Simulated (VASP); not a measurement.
# InSb (F-43m) in VASP: a series of runs, part 2 of 3

VASP 6.6.1. The steps go on from the part before.

## 3. Single point, PBE (37.66 Å³/atom)

This run uses another cell than the first one, of 37.66 Å³/atom.

The input, INCAR:

```
PREC = Accurate
ENCUT = 500
EDIFF = 1E-6
ISMEAR = -1
SIGMA = 0.02
LREAL = F
LASPH = T
NELM = 120
ALGO = Normal
ISIF = 2
LWAVE = F
LCHARG = F
GGA = PE
NBANDS = 16
GGA_COMPAT = F
```

The input, KPOINTS:

```
regular mesh
0
Gamma
  6 6 6
```

The input, POSCAR:

```
InSb
1.0
    0.0000000000      3.3519541318      3.3519541318
    3.3519541318      0.0000000000      3.3519541318
    3.3519541318      3.3519541318      0.0000000000
In Sb
1 1
Direct
    0.0000000000      0.0000000000      0.0000000000
    0.2500000000      0.2500000000      0.2500000000
```

Potentials or basis: VASP PAW PBE potentials, release 64 (In_d, Sb).

Run with:

```bash
$ cat potpaw_PBE.64/In_d/POTCAR potpaw_PBE.64/Sb/POTCAR > POTCAR
$ mpirun -np 1 vasp_std > vasp.out
```

OUTCAR:

```text
PREC = Accurate
   ENCUT = 500
   EDIFF = 1E-6
   ISMEAR = -1
   LREAL = F
   LASPH = T
   NELM = 120
   ISIF = 2
   GGA = PE

 ion  position               nearest neighbor table
   1  0.000  0.000  0.000-   2 2.90   2 2.90   2 2.90   2 2.90
   2  0.250  0.250  0.250-   1 2.90   1 2.90   1 2.90   1 2.90

  LATTYP: Found a face centered cubic cell.
 ALAT       =     6.7039082636

  Lattice vectors:

 A1 = (   0.0000000000,   3.3519541318,   3.3519541318)
 A2 = (   3.3519541318,   0.0000000000,   3.3519541318)
 A3 = (   3.3519541318,   3.3519541318,   0.0000000000)

Analysis of symmetry for initial positions (statically):
=====================================================================
 Subroutine PRICEL returns:
 Original cell was already a primitive cell.

 Routine SETGRP: Setting up the symmetry group for a
 face centered cubic supercell.

 Subroutine GETGRP returns: Found 24 space group operations
 (whereof 24 operations were pure point group operations)
 out of a pool of 48 trial point group operations.

The static configuration has the point symmetry T_d .

Analysis of symmetry for dynamics (positions and initial velocities):
=====================================================================
 Subroutine PRICEL returns:
 Original cell was already a primitive cell.

 Routine SETGRP: Setting up the symmetry group for a
 face centered cubic supercell.

 Subroutine GETGRP returns: Found 24 space group operations
 (whereof 24 operations were pure point group operations)
 out of a pool of 48 trial point group operations.

The dynamic configuration has the point symmetry T_d .

 Subroutine INISYM returns: Found 24 space group operations
 (whereof 24 operations are pure point group operations),
 and found     1 'primitive' translations

[... 101 lines left out ...]
   EFERMI_NEDOS =   21; number of points for ismear=-14 and -15
   IALGO  =     38    algorithm
   IMIX   =      4    mixing-type and parameters
     AMIX     =   0.40;   BMIX     =  1.00
     AMIX_MAG =   1.60;   BMIX_MAG =  1.00
  volume/ion in A,a.u.               =      37.66       254.15
  Fermi-wavevector in a.u.,A,eV,Ry     =   1.015916  1.919802 14.042360  1.032084
  Thomas-Fermi vector in A             =   2.149229
   LORBIT       =      0    0 simple, 1 ext, 2 COOP (PROOUT), +10 PAW based schemes
   GGA     = PE    functional components
   LHFCALC =     F    Hartree Fock is set to
   AEXX    =    0.0000 exact exchange contribution
   IVDW    =     0    specifies the selected vdW correction
   LEPSILON=     F    determine dielectric tensor
   LRPA    =     F    only Hartree local field effects (RPA)
 non-spin polarized calculation
  energy-cutoff  :      500.00
  volume of cell :       75.32
 maximum number of plane-waves:      1932
 NGX is ok and might be reduce to    36

 number of electron      18.0000004 magnetization

 Free energy of the ion-electron system (eV)
  ---------------------------------------------------
  ext. energy  EPLUGINS =         0.00000000
  ---------------------------------------------------
  free energy    TOTEN  =        -6.92552308 eV

  energy without entropy =       -6.92516944  energy(sigma->0) =       -6.92534626

 E-fermi :   4.1050     XC(G=0):  -8.2494

 val. band max:        4.0911552887   @ k =   0.0000   0.0000   0.0000
 cond. band min:       4.4587431740   @ k =   0.5000   0.0000   0.0000
 fundamental gap:      0.3675878853
 Fermi energy:         4.1050183270

 k-point     1 :       0.0000    0.0000    0.0000
  band No.  band energies     occupation
      1     -10.3366      2.00000
      2     -10.3366      2.00000
      3     -10.3366      2.00000
      4     -10.2770      2.00000
      5     -10.2770      2.00000
      6      -6.0225      2.00000
[... 281 lines left out ...]
      3     -10.3082      2.00000
      4     -10.2848      2.00000
      5     -10.2733      2.00000
      6      -4.3899      2.00000
[... 8 lines left out ...]
     15      13.3712      0.00000
     16      14.1419      0.00000

------------------------ aborting loop because EDIFF is reached ----------------------------------------

  FORCE on cell =-STRESS in cart. coord.  units (eV):
  Direction    XX          YY          ZZ          XY          YZ          ZX
  --------------------------------------------------------------------------------------
  -------------------------------------------------------------------------------------
  Total       -0.4805747     -0.4805747     -0.4805747      0.0000000      0.0000000     -0.0000000
  in kB      -10.2222688    -10.2222688    -10.2222688      0.0000000      0.0000000     -0.0000000
  external PRESSURE =     -10.2222688 kB  Pullay stress =       0.0000000 kB

 VOLUME and BASIS-vectors are now :
 -----------------------------------------------------------------------------
  energy-cutoff  :      500.00
  volume of cell :       75.32
      direct lattice vectors                 reciprocal lattice vectors
     0.000000000  3.351954132  3.351954132    -0.149166719  0.149166719  0.149166719
     3.351954132  0.000000000  3.351954132     0.149166719 -0.149166719  0.149166719
     3.351954132  3.351954132  0.000000000     0.149166719  0.149166719 -0.149166719

 POSITION                                       TOTAL-FORCE (eV/Angst)
 -----------------------------------------------------------------------------------
      0.00000      0.00000      0.00000         0.000000     -0.000000     -0.000000
      1.67598      1.67598      1.67598        -0.000000      0.000000      0.000000
 -----------------------------------------------------------------------------------
    total drift:                               -0.000000     -0.000000     -0.000000

  FREE ENERGIE OF THE ION-ELECTRON SYSTEM (eV)
  ---------------------------------------------------
  free  energy   TOTEN  =        -6.9255230807 eV

  energy  without entropy=       -6.9251694433  energy(sigma->0) =       -6.92534626
```

stdout:

```text
POSCAR found type information on POSCAR InSb
 POSCAR found :  2 types and       2 ions
 scaLAPACK will be used
 LDA part: xc-table for (Slater+PW92), standard interpolation
 POSCAR, INCAR and KPOINTS ok, starting setup
 FFT: planning ... GRIDC
 FFT: planning ... GRID_SOFT
 FFT: planning ... GRID
 WAVECAR not read
 entering main loop
```

Run time: 14 s. Hardware: 1 thread of Intel Xeon 8481C, shared host; peak memory 0.21 GiB.

What came out:

```yaml
Free_energy: -6.9255 eV
Pressure: -1.0 GPa
Band_gap_on_the_k_mesh: zero (filled and empty bands touch)
```

Levels at points of the mesh, in eV from the Fermi level:
| k point | band 7 | band 8 | band 9 | band 10 | band 11 | band 12 |
| --- | --- | --- | --- | --- | --- | --- |
| (0.00, 0.00, 0.00) | -0.77 | -0.01 | -0.01 | -0.01 | 2.95 | 2.95 |
| (0.50, 0.00, 0.00) | -5.20 | -0.88 | -0.88 | 0.35 | 3.77 | 3.77 |
| (0.50, 0.50, 0.00) | -5.52 | -1.96 | -1.96 | 1.35 | 1.50 | 7.53 |

Caveat: semilocal functionals underestimate gaps, and a narrow one can read as zero; spin-orbit coupling is left out, which moves the levels of the heavy elements.

## 4. Single point, r2SCAN

This run uses another cell than the first one, of 35.27 Å³/atom.

The input, POSCAR:

```
InSb
1.0
    0.0000000000      3.2795276121      3.2795276121
    3.2795276121      0.0000000000      3.2795276121
    3.2795276121      3.2795276121      0.0000000000
In Sb
1 1
Direct
    0.0000000000      0.0000000000      0.0000000000
    0.2500000000      0.2500000000      0.2500000000
```

The input, INCAR.step1:

```
SYSTEM = InSb
ALGO = Normal
EDIFF = 1E-5
ENCUT = 550
GGA = PE
GGA_COMPAT = .False.
ISMEAR = -1
LASPH = .True.
LCHARG = .False.
LREAL = .False.
LWAVE = .True.
NBANDS = 16
NELM = 120
PREC = Accurate
SIGMA = 0.02
```

The input, INCAR.step2:

```
SYSTEM = InSb
ALGO = Normal
EDIFF = 1E-6
ENCUT = 550
GGA_COMPAT = .False.
ISIF = 2
ISMEAR = -1
ISTART = 1
LASPH = .True.
LCHARG = .False.
LMIXTAU = .True.
LREAL = .False.
LWAVE = .False.
METAGGA = R2SCAN
NBANDS = 16
NELM = 120
PREC = Accurate
SIGMA = 0.02
```

The input, KPOINTS:

```
k-points
0
Gamma
  6 6 6
  0 0 0
```

Run with:

```bash
$ cat potpaw_PBE.64/In_d/POTCAR potpaw_PBE.64/Sb/POTCAR > POTCAR
$ cp INCAR.step1 INCAR
$ mpirun -np 1 vasp_std > vasp.out
$ cp INCAR.step2 INCAR
$ mpirun -np 1 vasp_std > vasp.out
```

Wall time 65 s (1 thread of Intel Xeon 8481C, shared host); peak memory 0.22 GiB.

Results (log left out):

- Free energy: -48.7486 eV
- Pressure: 0.0 GPa
- Band gap on the k mesh: 0.01 eV

Levels at points of the mesh, in eV from the valence-band top:
| k point | band 7 | band 8 | band 9 | band 10 | band 11 | band 12 |
| --- | --- | --- | --- | --- | --- | --- |
| (0.00, 0.00, 0.00) | 0.00 | 0.00 | 0.00 | 0.01 | 3.22 | 3.22 |
| (0.50, 0.00, 0.00) | -5.60 | -0.99 | -0.99 | 0.76 | 4.09 | 4.09 |
| (0.50, 0.50, 0.00) | -5.91 | -2.23 | -2.23 | 1.57 | 1.63 | 8.51 |

Caveat: semilocal functionals underestimate gaps, and a narrow one can read as zero; the PAW data sets were made with another functional, which shifts forces and pressure a little; spin-orbit coupling is left out, which moves the levels of the heavy elements.

(Part 2 of 3 ends here.)

The gap in the log of VASP goes by the Fermi energy; the results here count the filled bands.